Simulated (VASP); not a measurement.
# CdTe (C222_1) in VASP: single point with PBE

Aim: the single point of CdTe with PBE.

All numbers are computed with VASP 6.6.1; they aren't measurements. Logs are shortened: lines on timing, memory, paths and dates and some standing lists are left out, and cuts for length are marked.

## Step 1: The cell of the first run

It takes space group C222_1 (No. 20, orthorhombic). The conventional cell has a = 6.617 Å, b = 6.617 Å, c = 6.617 Å, α = 90.00°, β = 90.00°, γ = 90.00°. Cd (site symmetry 2) has 4 Te at 2.84 to 2.94 Å within 3.7 Å. Te (site symmetry 2) has 4 Cd at 2.84 to 2.94 Å within 3.7 Å.

## Step 2: Single point, PBE (mode 4 frozen in at -0.302 Å and mode 5 at +0.000 Å (largest displacements))

Input file INCAR:

```
SYSTEM = CdTe
  PREC = Accurate
  ENCUT = 520
  EDIFF = 1E-7
  ISMEAR = 0
  SIGMA = 0.05
  LREAL = .False.
  LASPH = .True.
  NELM = 100
  ALGO = Normal
  ISIF = 2
  LWAVE = .False.
  LCHARG = .False.
  GGA = PE
  NBANDS = 26
```

Input file KPOINTS:

```
regular mesh
0
Gamma
  8 8 6
  0 0 0
```

Input file POSCAR:

```
CdTe
1.0
    0.0000000000     -3.3086867292     -3.3086867292
    0.0000000000      3.3086867292     -3.3086867292
    6.6173734584      0.0000000000      0.0000000000
Cd Te
2 2
Direct
    0.5457130011      0.5457130011      0.5000000000
   -0.0457130011     -0.0457130011      0.0000000000
    0.0329041596      0.4670958404      0.2500000000
    0.4670958404      0.0329041596      0.7500000000
```

Potentials or basis: VASP PAW PBE potentials, release 64 (Cd, Te).

Command:

```bash
> cat potpaw_PBE.64/Cd/POTCAR potpaw_PBE.64/Te/POTCAR > POTCAR
> mpirun -np 1 vasp_std > vasp.out
```

OUTCAR:

```text
SYSTEM = CdTe
   PREC = Accurate
   ENCUT = 520
   EDIFF = 1E-7
   ISMEAR = 0
   LREAL = .False.
   LASPH = .True.
   NELM = 100
   ISIF = 2
   GGA = PE

 ion  position               nearest neighbor table
   1  0.546  0.546  0.500-   3 2.84   4 2.84   4 2.94   3 2.94
   2  0.954  0.954  0.000-   3 2.84   4 2.84   4 2.94   3 2.94
   3  0.033  0.467  0.250-   1 2.84   2 2.84   1 2.94   2 2.94
   4  0.467  0.033  0.750-   1 2.84   2 2.84   1 2.94   2 2.94

  LATTYP: Found a simple tetragonal cell.
 ALAT       =     4.6791896461
 C/A-ratio  =     1.4142135624

  Lattice vectors:

 A1 = (   0.0000000000,  -3.3086867292,  -3.3086867292)
 A2 = (   0.0000000000,   3.3086867292,  -3.3086867292)
 A3 = (   6.6173734584,   0.0000000000,   0.0000000000)

Analysis of symmetry for initial positions (statically):
=====================================================================
 Subroutine PRICEL returns:
 Original cell was already a primitive cell.

 Routine SETGRP: Setting up the symmetry group for a
 simple tetragonal supercell.

 Subroutine GETGRP returns: Found  4 space group operations
 (whereof  2 operations were pure point group operations)
 out of a pool of 16 trial point group operations.

The static configuration has the point symmetry C_2 .
 The point group associated with its full space group is D_2 .

Analysis of symmetry for dynamics (positions and initial velocities):
=====================================================================
 Subroutine PRICEL returns:
 Original cell was already a primitive cell.

 Routine SETGRP: Setting up the symmetry group for a
 simple tetragonal supercell.

 Subroutine GETGRP returns: Found  4 space group operations
 (whereof  2 operations were pure point group operations)
 out of a pool of 16 trial point group operations.

The dynamic configuration has the point symmetry C_2 .
 The point group associated with its full space group is D_2 .

 Subroutine INISYM returns: Found  4 space group operations
 (whereof  2 operations are pure point group operations),
 and found     1 'primitive' translations

----------------------------------------------------------------------------------------

                                     Primitive cell

  volume of cell :     144.8862

  direct lattice vectors                    reciprocal lattice vectors
     0.000000000 -3.308686729 -3.308686729     0.000000000 -0.151117359 -0.151117359
     0.000000000  3.308686729 -3.308686729     0.000000000  0.151117359 -0.151117359
     6.617373458  0.000000000  0.000000000     0.151117359  0.000000000  0.000000000

  length of vectors
     4.679189646  4.679189646  6.617373458     0.213712218  0.213712218  0.151117359

  position of ions in fractional coordinates (direct lattice)
     0.545713001  0.545713001  0.500000000
     0.954286999  0.954286999  0.000000000
     0.032904160  0.467095840  0.250000000
     0.467095840  0.032904160  0.750000000

  ion indices of the primitive-cell ions
   primitive index   ion index
                 1           1
                 2           2
                 3           3
                 4           4

----------------------------------------------------------------------------------------

 KPOINTS: regular mesh

Automatic generation of k-mesh.
 Grid dimensions read from file:
 generate k-points for:    8    8    6

 Generating k-lattice:

  Cartesian coordinates                     Fractional coordinates (reciprocal lattice)
     0.000000000 -0.018889670 -0.018889670     0.125000000  0.000000000  0.000000000
     0.000000000  0.018889670 -0.018889670     0.000000000  0.125000000  0.000000000
     0.025186226  0.000000000  0.000000000     0.000000000  0.000000000  0.166666667

  Length of vectors
     0.026714027  0.026714027  0.025186226

  Shift w.r.t. Gamma in fractional coordinates (k-lattice)
     0.000000000  0.000000000  0.000000000

 Subroutine IBZKPT returns following result:
 ===========================================

 Found     84 irreducible k-points:

 Following reciprocal coordinates:
            Coordinates               Weight
  0.000000  0.000000  0.000000      1.000000
  0.125000  0.000000  0.000000      4.000000
  0.250000  0.000000  0.000000      4.000000
  0.375000  0.000000  0.000000      4.000000
  0.500000  0.000000  0.000000      2.000000
  0.125000  0.125000  0.000000      2.000000
[... 16 lines left out ...]
  0.125000  0.000000  0.166667      8.000000
  0.250000  0.000000  0.166667      8.000000
 [... further k-points ...]
   k-points           NKPTS =     84   k-points in BZ     NKDIM =     84   number of bands    NBANDS=     26
   number of dos      NEDOS =    301   number of ions     NIONS =      4
   total plane-waves  NPLWV =  64800
   dimension x,y,z NGX =    36 NGY =   36 NGZ =   50
   dimension x,y,z NGXF=    72 NGYF=   72 NGZF=  100
   ions per type =               2   2
   NGX,Y,Z   is equivalent  to a cutoff of  12.79, 12.79, 12.56 a.u.
   NGXF,Y,Z  is equivalent  to a cutoff of  25.58, 25.58, 25.12 a.u.
 SYSTEM =  CdTe
   PREC   = accura    normal or accurate (medium, high low for compatibility)
   ISTART =      0    job   : 0-new  1-cont  2-samecut
   ICHARG =      2    charge: 1-file 2-atom 10-const
   ISPIN  =      1    spin polarized calculation?
   LNONCOLLINEAR =      F non collinear calculations
   LSORBIT =      F    spin-orbit coupling
   LASPH  =      T    aspherical Exc in radial PAW
   ENCUT  =  520.0 eV  38.22 Ry    6.18 a.u.   8.70  8.70 12.30*2*pi/ulx,y,z
   NELM   =    100;   NELMIN=  2; NELMDL= -5     # of ELM steps
   EDIFF  = 0.1E-06   stopping-criterion for ELM
   LREAL  =      F    real-space projection
   EDIFFG = 0.1E-05   stopping-criterion for IOM
   NSW    =      0    number of steps for IOM
   IBRION =     -1    ionic relax: 0-MD 1-quasi-New 2-CG
   NFREE  =      0    steps in history (QN), initial steepest desc. (CG)
   ISIF   =      2    stress and relaxation
   ISYM   =      2    0-nonsym 1-usesym 2-fastsym
   POTIM  = 0.5000    time-step for ionic-motion
   TEBEG  =    0.0;   TEEND  =   0.0 temperature during run
   PSTRESS=    0.0 pullay stress
   NELECT =      36.0000    total number of electrons
   NUPDOWN=      -1.0000    fix difference up-down
   EMIN   =  10.00;   EMAX   =-10.00  energy-range for DOS
   EFERMI =   0.00;   METHOD = LEGACY
   ISMEAR =     0;   SIGMA  =   0.05  broadening in eV -4-tet -1-fermi 0-gaus
   EFERMI_NEDOS =   21; number of points for ismear=-14 and -15
   IALGO  =     38    algorithm
   IMIX   =      4    mixing-type and parameters
     AMIX     =   0.40;   BMIX     =  1.00
     AMIX_MAG =   1.60;   BMIX_MAG =  1.00
  volume/ion in A,a.u.               =      36.22       244.44
  Fermi-wavevector in a.u.,A,eV,Ry     =   1.029201  1.944907 14.412023  1.059254
  Thomas-Fermi vector in A             =   2.163236
   LORBIT       =      0    0 simple, 1 ext, 2 COOP (PROOUT), +10 PAW based schemes
   GGA     = PE    functional components
   LHFCALC =     F    Hartree Fock is set to
   AEXX    =    0.0000 exact exchange contribution
   IVDW    =     0    specifies the selected vdW correction
   LEPSILON=     F    determine dielectric tensor
   LRPA    =     F    only Hartree local field effects (RPA)
 non-spin polarized calculation
 Gauss-broadening in eV      SIGMA  =   0.05
  energy-cutoff  :      520.00
  volume of cell :      144.89
 maximum number of plane-waves:      3937
   NGX = 17   NGY = 17   NGZ = 25

 number of electron      36.0000008 magnetization

 Free energy of the ion-electron system (eV)
  ---------------------------------------------------
  ext. energy  EPLUGINS =         0.00000000
  ---------------------------------------------------
  free energy    TOTEN  =        -9.54842670 eV

  energy without entropy =       -9.54842670  energy(sigma->0) =       -9.54842670

 E-fermi :   2.0278     XC(G=0):  -8.3401

 val. band max:        1.8179175166   @ k =   0.0000   0.0000   0.0000
 cond. band min:       2.3861745958   @ k =   0.0000   0.0000   0.0000
 fundamental gap:      0.5682570792
 Fermi energy:         2.0277773251

 k-point     1 :       0.0000    0.0000    0.0000
  band No.  band energies     occupation
      1      -9.0130      2.00000
      2      -8.5072      2.00000
      3      -6.2734      2.00000
      4      -6.2700      2.00000
      5      -6.2615      2.00000
      6      -6.1521      2.00000
[... 18 lines left out ...]
     25       8.7265      0.00000
     26      10.2573      0.00000

 k-point     2 :       0.1250    0.0000    0.0000
  band No.  band energies     occupation
      1      -8.9775      2.00000
      2      -8.5111      2.00000
      3      -6.2687      2.00000
      4      -6.2551      2.00000
      5      -6.2482      2.00000
      6      -6.1597      2.00000
[... 18 lines left out ...]
     25       9.0257      0.00000
     26       9.7298      0.00000

 k-point     3 :       0.2500    0.0000    0.0000
  band No.  band energies     occupation
      1      -8.8831      2.00000
      2      -8.5282      2.00000
      3      -6.2603      2.00000
      4      -6.2358      2.00000
      5      -6.2015      2.00000
      6      -6.1581      2.00000
[... 18 lines left out ...]
     25       8.7090      0.00000
     26       9.1118      0.00000

 k-point     4 :       0.3750    0.0000    0.0000
  band No.  band energies     occupation
      1      -8.7618      2.00000
      2      -8.5703      2.00000
      3      -6.2507      2.00000
      4      -6.2177      2.00000
      5      -6.1979      2.00000
      6      -6.1603      2.00000
[... 18 lines left out ...]
     25       8.1603      0.00000
     26       8.3065      0.00000
[... 496 lines left out ...]
      1      -8.9795      2.00000
      2      -8.5406      2.00000
      3      -6.2653      2.00000
      4      -6.2624      2.00000
      5      -6.2449      2.00000
      6      -6.1597      2.00000
[... 18 lines left out ...]
     25       9.0717      0.00000
     26       9.5053      0.00000

 k-point    23 :       0.1250    0.0000    0.1667
  band No.  band energies     occupation
      1      -8.9464      2.00000
      2      -8.5418      2.00000
      3      -6.2619      2.00000
      4      -6.2567      2.00000
      5      -6.2227      2.00000
      6      -6.1642      2.00000
[... 18 lines left out ...]
     25       8.8738      0.00000
     26       9.1540      0.00000

 k-point    24 :       0.2500    0.0000    0.1667
  band No.  band energies     occupation
      1      -8.8589      2.00000
      2      -8.5512      2.00000
      3      -6.2556      2.00000
      4      -6.2394      2.00000
      5      -6.1958      2.00000
      6      -6.1630      2.00000
[... 18 lines left out ...]
     25       8.3126      0.00000
     26       8.5666      0.00000

 [... further k-points ...]

------------------------ aborting loop because EDIFF is reached ----------------------------------------

  FORCE on cell =-STRESS in cart. coord.  units (eV):
  Direction    XX          YY          ZZ          XY          YZ          ZX
  --------------------------------------------------------------------------------------
  -------------------------------------------------------------------------------------
  Total       -0.2553739     -0.4441370     -0.2775430      0.0000000      0.0000000      0.0000000
  in kB       -2.8239706     -4.9113471     -3.0691203      0.0000000      0.0000000      0.0000000
  external PRESSURE =      -3.6014794 kB  Pullay stress =       0.0000000 kB

 VOLUME and BASIS-vectors are now :
 -----------------------------------------------------------------------------
  energy-cutoff  :      520.00
  volume of cell :      144.89
      direct lattice vectors                 reciprocal lattice vectors
     0.000000000 -3.308686729 -3.308686729     0.000000000 -0.151117359 -0.151117359
     0.000000000  3.308686729 -3.308686729     0.000000000  0.151117359 -0.151117359
     6.617373458  0.000000000  0.000000000     0.151117359  0.000000000  0.000000000

 POSITION                                       TOTAL-FORCE (eV/Angst)
 -----------------------------------------------------------------------------------
      3.30869      0.00000     -3.61119         0.000000     -0.000000      0.146950
      0.00000      0.00000     -6.31487         0.000000     -0.000000     -0.146950
      1.65434      1.43660     -1.65434        -0.000000      0.160254      0.000000
      4.96303     -1.43660     -1.65434         0.000000     -0.160254      0.000000
 -----------------------------------------------------------------------------------
    total drift:                                0.000000      0.000000     -0.000000

  FREE ENERGIE OF THE ION-ELECTRON SYSTEM (eV)
  ---------------------------------------------------
  free  energy   TOTEN  =        -9.5484267035 eV

  energy  without entropy=       -9.5484267035  energy(sigma->0) =       -9.54842670
```

Run time: 3.3 min. Hardware: 1 thread of AMD EPYC 9R45 (Zen 5), shared host; peak memory 0.4 GiB.

What came out:

```
Free energy            : -9.5484 eV
Pressure               : -0.4 GPa
Largest force          : 0.160 eV/Å
Band gap on the k mesh : 0.57 eV, direct
```

Forces on the atoms (eV/Å):
```
Cd   0.000  0.000  0.147
Cd   0.000  0.000 -0.147
Te   0.000  0.160  0.000
Te   0.000 -0.160  0.000
```

Stress tensor (GPa, compression positive):
```
-0.28  0.00  0.00
 0.00 -0.49  0.00
 0.00  0.00 -0.31
```

Caveat: the cell differs from its parent crystal (mode 4 frozen in at -0.302 Å and mode 5 at +0.000 Å (largest displacements)); spin-orbit coupling is left out, which moves the levels of the heavy elements.
